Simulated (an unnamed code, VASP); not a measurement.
**AlN in VASP and in the unnamed code**

File INCAR:

```
PREC = Accurate
ENCUT = 520
EDIFF = 1E-6
ISMEAR = 0
SIGMA = 0.05
LREAL = False
LASPH = True
NELM = 100
ALGO = Normal
ISIF = 2
LWAVE = False
LCHARG = False
NBANDS = 26
```

Contents of KPOINTS:

```
regular mesh
0
Gamma
  8 6 4
```

The input POSCAR:

```
AlN
1.0
   -1.6378403119      2.8368226349      0.0000000000
    0.0000000000      0.0000000000      4.1006264518
    4.9135209358      2.8368226349      0.0000000000
Al N
4 4
Direct
    0.5138557922      0.7500000000      0.1965217496
    1.0000000000      0.7500000000      0.6666666667
    0.0000000000      0.2500000000      0.3333333333
    0.5000000000      0.2500000000      0.8333333333
    0.5000000000      0.2500000000      0.1666666667
    1.0000000000      0.2500000000      0.6666666667
    0.0000000000      0.7500000000      0.3333333333
    0.5000000000      0.7500000000      0.8333333333
```

Input for the unnamed code:

```yaml
crystal:
  lattice:
    - [-1.6378403119, 2.8368226349, 0.0]
    - [0.0, 0.0, 4.1006264518]
    - [4.9135209358, 2.8368226349, 0.0]
  atoms:
    - { symbol: Al, position: [0.5138557922, 0.75, 0.1965217496] }
    - { symbol: Al, position: [1.0, 0.75, 0.6666666667] }
    - { symbol: Al, position: [0.0, 0.25, 0.3333333333] }
    - { symbol: Al, position: [0.5, 0.25, 0.8333333333] }
    - { symbol: "N", position: [0.5, 0.25, 0.1666666667] }
    - { symbol: "N", position: [1.0, 0.25, 0.6666666667] }
    - { symbol: "N", position: [0.0, 0.75, 0.3333333333] }
    - { symbol: "N", position: [0.5, 0.75, 0.8333333333] }
basis:
  ecutwfc: 420
kpoints:
  mp_grid: { grid: [8, 6, 4] }
hamiltonian:
  xc: lda
  pseudopotentials: { kind: paw, paw: { folder: soft_1 } }
scf:
  occupations: { method: gaussian, width: 0.05 }
output:
  forces: true
  stress: true
  eigenvalues: true
```

Alike in both runs: task single point; functional LDA; k mesh 8 × 6 × 4; occupations gaussian, width 0.05 eV; no spin polarisation.

|  | VASP | unnamed code |
| --- | --- | --- |
| version | VASP 6.6.1 | unnamed code |
| potentials or method | VASP PAW LDA potentials, release 64 (Al, N), cutoff 520 eV | scalar-relativistic, plane waves, PAW |
| valence electrons in the cell | 32 | 32 |

```tsv
	VASP	unnamed code	unnamed code less VASP
gap on the k mesh at the Fermi level (eV)	3.40	3.40	-0.004
least direct gap on the mesh (eV)	3.40	3.40	-0.004
pressure (GPa)	1.9	1.2	-0.67
traceless stress, the component that is largest in VASP (GPa)	4.19	4.00	-0.186
rms of the force components (eV/Å)	0.835	0.825	-0.0102
```

LDA's correlation is that of Perdew and Zunger in VASP and of Perdew and Wang (1992) in the unnamed code. Atom by atom the forces differ by 0.012 eV/Å (rms over components).

Cost of the runs:

|  | VASP | unnamed code |
| --- | --- | --- |
| wall time | not given | 11 s |
| run on | 1 core | 2 threads |
| processor | Intel Xeon 6975P-C (Granite Rapids) | Arm Neoverse N1 |
| launch command | `mpirun -np 1 vasp_std > vasp.out` | `dft run input.yaml --threads 2 --pin off --max-ram 4096MiB --backend cpu --events-out ev --progress --plain --runs-dir out` |

Each time is that of a single run on a shared host, so it is rough. A run may also have computed things that aren't shown. The unnamed code was a development build. These times show the scale of the cost.
